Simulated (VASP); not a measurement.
# SiGe (R-3m) in VASP: single point with PBE

Aim: the single point of SiGe with PBE.

Everything below comes from runs of VASP 6.6.1. Logs are shortened: lines on timing, memory, paths and dates and some standing lists are left out, and cuts for length are marked.

**1. The cell of the first run**

Symmetry: R-3m, No. 166, trigonal system. Conventional cell: a = 3.924 Å, b = 3.924 Å, c = 19.201 Å, α = 90.00°, β = 90.00°, γ = 120.00°. Within 3.1 Å of Si (site symmetry 3m) lie 1 Si at 2.35 Å and 3 Ge at 2.40 Å. Ge (site symmetry 3m) has 3 Si at 2.40 Å and 1 Ge at 2.46 Å within 3.2 Å.

**2. Single point, PBE**

INCAR

```
PREC = Accurate
ENCUT = 500
EDIFF = 1E-6
ISMEAR = 0
SIGMA = 0.01
LREAL = False
LASPH = True
NELM = 120
ALGO = Normal
ISIF = 2
LWAVE = False
LCHARG = False
GGA = PE
NBANDS = 26
GGA_COMPAT = False
```

KPOINTS

```
Automatic mesh
0
Gamma
  6 6 6
```

POSCAR

```
SiGe
1.0
    1.9620004421      1.1327614834      6.4003371868
   -1.9620004421      1.1327614834      6.4003371868
    0.0000000000     -2.2655229668      6.4003371868
Si Ge
2 2
Direct
    0.4388308897      0.4388308897      0.4388308897
    0.5611691103      0.5611691103      0.5611691103
    0.9359736166      0.9359736166      0.9359736166
    0.0640263834      0.0640263834      0.0640263834
```

Potentials or basis: VASP PAW PBE potentials, release 64 (Si, Ge_d).

On the command line:

```bash
$ cat potpaw_PBE.64/Si/POTCAR potpaw_PBE.64/Ge_d/POTCAR > POTCAR
$ mpirun -np 1 vasp_std > vasp.out
```

OUTCAR:

```text
PREC = Accurate
   ENCUT = 500
   EDIFF = 1E-6
   ISMEAR = 0
   LREAL = False
   LASPH = True
   NELM = 120
   ISIF = 2
   GGA = PE

 ion  position               nearest neighbor table
   1  0.439  0.439  0.439-   2 2.35   4 2.40   4 2.40   4 2.40
   2  0.561  0.561  0.561-   1 2.35   3 2.40   3 2.40   3 2.40
   3  0.936  0.936  0.936-   2 2.40   2 2.40   2 2.40   4 2.46
   4  0.064  0.064  0.064-   1 2.40   1 2.40   1 2.40   3 2.46

  LATTYP: Found a trigonal (rhomboedric) cell.
 ALAT       =     6.7894705550
 COS(alpha) =     0.8329846534

  Lattice vectors:

 A1 = (   1.9620004421,   1.1327614834,   6.4003371868)
 A2 = (  -1.9620004421,   1.1327614834,   6.4003371868)
 A3 = (   0.0000000000,  -2.2655229668,   6.4003371868)

Analysis of symmetry for initial positions (statically):
=====================================================================
 Subroutine PRICEL returns:
 Original cell was already a primitive cell.

 Routine SETGRP: Setting up the symmetry group for a
 trigonal (rhombohedral) supercell.

 Subroutine GETGRP returns: Found 12 space group operations
 (whereof 12 operations were pure point group operations)
 out of a pool of 12 trial point group operations.

The static configuration has the point symmetry D_3d.

Analysis of symmetry for dynamics (positions and initial velocities):
=====================================================================
 Subroutine PRICEL returns:
 Original cell was already a primitive cell.

 Routine SETGRP: Setting up the symmetry group for a
 trigonal (rhombohedral) supercell.

 Subroutine GETGRP returns: Found 12 space group operations
 (whereof 12 operations were pure point group operations)
 out of a pool of 12 trial point group operations.

The dynamic configuration has the point symmetry D_3d.

 Subroutine INISYM returns: Found 12 space group operations
 (whereof 12 operations are pure point group operations),
 and found     1 'primitive' translations

----------------------------------------------------------------------------------------

                                     Primitive cell

  volume of cell :      85.3477

  direct lattice vectors                    reciprocal lattice vectors
     1.962000442  1.132761483  6.400337187     0.254841941  0.147133063  0.052080589
    -1.962000442  1.132761483  6.400337187    -0.254841941  0.147133063  0.052080589
     0.000000000 -2.265522967  6.400337187     0.000000000 -0.294266126  0.052080589

  length of vectors
     6.789470555  6.789470555  6.789470555     0.298839323  0.298839323  0.298839322

  position of ions in fractional coordinates (direct lattice)
     0.438830890  0.438830890  0.438830890
     0.561169110  0.561169110  0.561169110
     0.935973617  0.935973617  0.935973617
     0.064026383  0.064026383  0.064026383

  ion indices of the primitive-cell ions
   primitive index   ion index
                 1           1
                 2           2
                 3           3
                 4           4

----------------------------------------------------------------------------------------

 KPOINTS: Automatic mesh

Automatic generation of k-mesh.
 Grid dimensions read from file:
 generate k-points for:    6    6    6

 Generating k-lattice:

  Cartesian coordinates                     Fractional coordinates (reciprocal lattice)
     0.042473657  0.024522177  0.008680098     0.166666667  0.000000000  0.000000000
    -0.042473657  0.024522177  0.008680098     0.000000000  0.166666667  0.000000000
     0.000000000 -0.049044354  0.008680098     0.000000000  0.000000000  0.166666667

  Length of vectors
     0.049806554  0.049806554  0.049806554

  Shift w.r.t. Gamma in fractional coordinates (k-lattice)
     0.000000000  0.000000000  0.000000000

 Subroutine IBZKPT returns following result:
 ===========================================

 Found     32 irreducible k-points:

 Following reciprocal coordinates:
            Coordinates               Weight
  0.000000  0.000000  0.000000      1.000000
  0.166667  0.000000 -0.000000      6.000000
  0.333333  0.000000  0.000000      6.000000
  0.500000  0.000000  0.000000      3.000000
  0.166667  0.166667 -0.000000      6.000000
  0.333333  0.166667  0.000000     12.000000
[... 16 lines left out ...]
  0.500000  0.500000  0.166667      6.000000
 -0.333333  0.500000  0.166667     12.000000
 [... further k-points ...]
   k-points           NKPTS =     32   k-points in BZ     NKDIM =     32   number of bands    NBANDS=     26
   number of dos      NEDOS =    301   number of ions     NIONS =      4
   total plane-waves  NPLWV = 125000
   dimension x,y,z NGX =    50 NGY =   50 NGZ =   50
   dimension x,y,z NGXF=   100 NGYF=  100 NGZF=  100
   ions per type =               2   2
   NGX,Y,Z   is equivalent  to a cutoff of  12.24, 12.24, 12.24 a.u.
   NGXF,Y,Z  is equivalent  to a cutoff of  24.49, 24.49, 24.49 a.u.
 SYSTEM =  unknown system
   PREC   = accura    normal or accurate (medium, high low for compatibility)
   ISTART =      0    job   : 0-new  1-cont  2-samecut
   ICHARG =      2    charge: 1-file 2-atom 10-const
   ISPIN  =      1    spin polarized calculation?
   LNONCOLLINEAR =      F non collinear calculations
   LSORBIT =      F    spin-orbit coupling
   LASPH  =      T    aspherical Exc in radial PAW
   ENCUT  =  500.0 eV  36.75 Ry    6.06 a.u.  12.38 12.38 12.38*2*pi/ulx,y,z
   NELM   =    120;   NELMIN=  2; NELMDL= -5     # of ELM steps
   EDIFF  = 0.1E-05   stopping-criterion for ELM
   LREAL  =      F    real-space projection
   EDIFFG = 0.1E-04   stopping-criterion for IOM
   NSW    =      0    number of steps for IOM
   IBRION =     -1    ionic relax: 0-MD 1-quasi-New 2-CG
   NFREE  =      0    steps in history (QN), initial steepest desc. (CG)
   ISIF   =      2    stress and relaxation
   ISYM   =      2    0-nonsym 1-usesym 2-fastsym
   POTIM  = 0.5000    time-step for ionic-motion
   TEBEG  =    0.0;   TEEND  =   0.0 temperature during run
   PSTRESS=    0.0 pullay stress
   NELECT =      36.0000    total number of electrons
   NUPDOWN=      -1.0000    fix difference up-down
   EMIN   =  10.00;   EMAX   =-10.00  energy-range for DOS
   EFERMI =   0.00;   METHOD = LEGACY
   ISMEAR =     0;   SIGMA  =   0.01  broadening in eV -4-tet -1-fermi 0-gaus
   EFERMI_NEDOS =   21; number of points for ismear=-14 and -15
   IALGO  =     38    algorithm
   IMIX   =      4    mixing-type and parameters
     AMIX     =   0.40;   BMIX     =  1.00
     AMIX_MAG =   1.60;   BMIX_MAG =  1.00
  volume/ion in A,a.u.               =      21.34       143.99
  Fermi-wavevector in a.u.,A,eV,Ry     =   1.227755  2.320121 20.509187  1.507383
  Thomas-Fermi vector in A             =   2.362707
   LORBIT       =      0    0 simple, 1 ext, 2 COOP (PROOUT), +10 PAW based schemes
   GGA     = PE    functional components
   LHFCALC =     F    Hartree Fock is set to
   AEXX    =    0.0000 exact exchange contribution
   IVDW    =     0    specifies the selected vdW correction
   LEPSILON=     F    determine dielectric tensor
   LRPA    =     F    only Hartree local field effects (RPA)
 non-spin polarized calculation
 Gauss-broadening in eV      SIGMA  =   0.01
  energy-cutoff  :      500.00
  volume of cell :       85.35
 maximum number of plane-waves:      2182
 NGX is ok and might be reduce to    50
   NGX = 25   NGY = 25   NGZ = 25

 number of electron      36.0000002 magnetization

 Free energy of the ion-electron system (eV)
  ---------------------------------------------------
  ext. energy  EPLUGINS =         0.00000000
  ---------------------------------------------------
  free energy    TOTEN  =       -19.76720923 eV

  energy without entropy =      -19.76720923  energy(sigma->0) =      -19.76720923

 E-fermi :   5.4338     XC(G=0):  -9.6837

 val. band max:        5.3639014111   @ k =   0.0000   0.0000   0.0000
 cond. band min:       5.7801937957   @ k =   0.5000   0.5000   0.0000
 fundamental gap:      0.4162923846
 Fermi energy:         5.4338239824

 k-point     1 :       0.0000    0.0000    0.0000
  band No.  band energies     occupation
      1     -19.1318      2.00000
      2     -19.0421      2.00000
      3     -19.0421      2.00000
      4     -19.0040      2.00000
      5     -19.0040      2.00000
      6     -18.9880      2.00000
[... 18 lines left out ...]
     25       8.9161      0.00000
     26      12.5346      0.00000

 k-point     2 :       0.1667    0.0000   -0.0000
  band No.  band energies     occupation
      1     -19.1306      2.00000
      2     -19.0434      2.00000
      3     -19.0422      2.00000
      4     -19.0045      2.00000
      5     -19.0018      2.00000
      6     -18.9883      2.00000
[... 18 lines left out ...]
     25       9.9348      0.00000
     26      12.3438      0.00000

 k-point     3 :       0.3333    0.0000    0.0000
  band No.  band energies     occupation
      1     -19.1284      2.00000
      2     -19.0461      2.00000
      3     -19.0424      2.00000
      4     -19.0054      2.00000
      5     -18.9974      2.00000
      6     -18.9890      2.00000
[... 18 lines left out ...]
     25      11.8829      0.00000
     26      12.2236      0.00000

 k-point     4 :       0.5000    0.0000    0.0000
  band No.  band energies     occupation
      1     -19.1273      2.00000
      2     -19.0474      2.00000
      3     -19.0425      2.00000
      4     -19.0058      2.00000
      5     -18.9952      2.00000
      6     -18.9894      2.00000
[... 18 lines left out ...]
     25      10.9992      0.00000
     26      11.9942      0.00000
[... 496 lines left out ...]
      1     -19.1272      2.00000
      2     -19.0463      2.00000
      3     -19.0435      2.00000
      4     -19.0043      2.00000
      5     -18.9972      2.00000
      6     -18.9873      2.00000
[... 18 lines left out ...]
     25      12.0538      0.00000
     26      12.4733      0.00000

 k-point    23 :       0.5000    0.5000    0.1667
  band No.  band energies     occupation
      1     -19.1282      2.00000
      2     -19.0455      2.00000
      3     -19.0429      2.00000
      4     -19.0058      2.00000
      5     -18.9974      2.00000
      6     -18.9889      2.00000
[... 18 lines left out ...]
     25      12.9007      0.00000
     26      12.9623      0.00000

 k-point    24 :      -0.3333    0.5000    0.1667
  band No.  band energies     occupation
      1     -19.1271      2.00000
      2     -19.0460      2.00000
      3     -19.0438      2.00000
      4     -19.0045      2.00000
      5     -18.9972      2.00000
      6     -18.9873      2.00000
[... 18 lines left out ...]
     25      12.6416      0.00000
     26      12.9253      0.00000

 [... further k-points ...]

------------------------ aborting loop because EDIFF is reached ----------------------------------------

  FORCE on cell =-STRESS in cart. coord.  units (eV):
  Direction    XX          YY          ZZ          XY          YZ          ZX
  --------------------------------------------------------------------------------------
  -------------------------------------------------------------------------------------
  Total        1.1935856      1.1935856      1.0503179      0.0000000     -0.0000000      0.0000000
  in kB       22.4064203     22.4064203     19.7169479      0.0000000     -0.0000000      0.0000000
  external PRESSURE =      21.5099295 kB  Pullay stress =       0.0000000 kB

 VOLUME and BASIS-vectors are now :
 -----------------------------------------------------------------------------
  energy-cutoff  :      500.00
  volume of cell :       85.35
      direct lattice vectors                 reciprocal lattice vectors
     1.962000442  1.132761483  6.400337187     0.254841941  0.147133063  0.052080589
    -1.962000442  1.132761483  6.400337187    -0.254841941  0.147133063  0.052080589
     0.000000000 -2.265522967  6.400337187     0.000000000 -0.294266126  0.052080589

 POSITION                                       TOTAL-FORCE (eV/Angst)
 -----------------------------------------------------------------------------------
      0.00000      0.00000      8.42600         0.000000      0.000000      0.062031
      0.00000      0.00000     10.77501         0.000000     -0.000000     -0.062031
      0.00000      0.00000     17.97164         0.000000     -0.000000     -0.060974
      0.00000      0.00000      1.22937         0.000000     -0.000000      0.060974
 -----------------------------------------------------------------------------------
    total drift:                               -0.000000     -0.000000      0.000000

  FREE ENERGIE OF THE ION-ELECTRON SYSTEM (eV)
  ---------------------------------------------------
  free  energy   TOTEN  =       -19.7672092323 eV

  energy  without entropy=      -19.7672092323  energy(sigma->0) =      -19.76720923
```

It took 1.9 min on 1 thread of Intel Xeon (Emerald Rapids), shared host; peak memory 0.37 GiB.

What came out:

| Property | Result |
| --- | --- |
| Free energy | -19.7672 eV |
| Pressure | 2.2 GPa |
| Largest force | 0.062 eV/Å |
| Band gap on the k mesh | 0.42 eV (least direct gap 0.93 eV) |

Forces in eV/Å, atoms in the order of the input:
```
Si   0.000  0.000  0.062
Si   0.000  0.000 -0.062
Ge   0.000  0.000 -0.061
Ge   0.000  0.000  0.061
```

Levels at points of the mesh, in eV from the valence-band top:
```csv
k point,band 14,band 15,band 16,band 17,band 18,band 19,band 20,band 21,band 22,band 23
"(0.00, 0.00, 0.00)",-1.30,-1.30,-0.04,0.00,0.00,0.93,1.66,2.54,2.54,2.54
"(0.50, 0.00, 0.00)",-6.52,-3.65,-3.57,-2.34,-2.26,1.48,1.54,4.44,4.52,5.41
"(0.50, 0.50, 0.00)",-7.14,-2.97,-2.96,-1.30,-1.28,0.42,0.78,1.27,3.53,3.56
"(0.50, 0.50, 0.50)",-3.95,-0.83,-0.83,-0.82,-0.82,1.34,1.40,3.49,3.49,3.63
```

Caveat: semilocal functionals underestimate gaps, and a narrow one can read as zero.
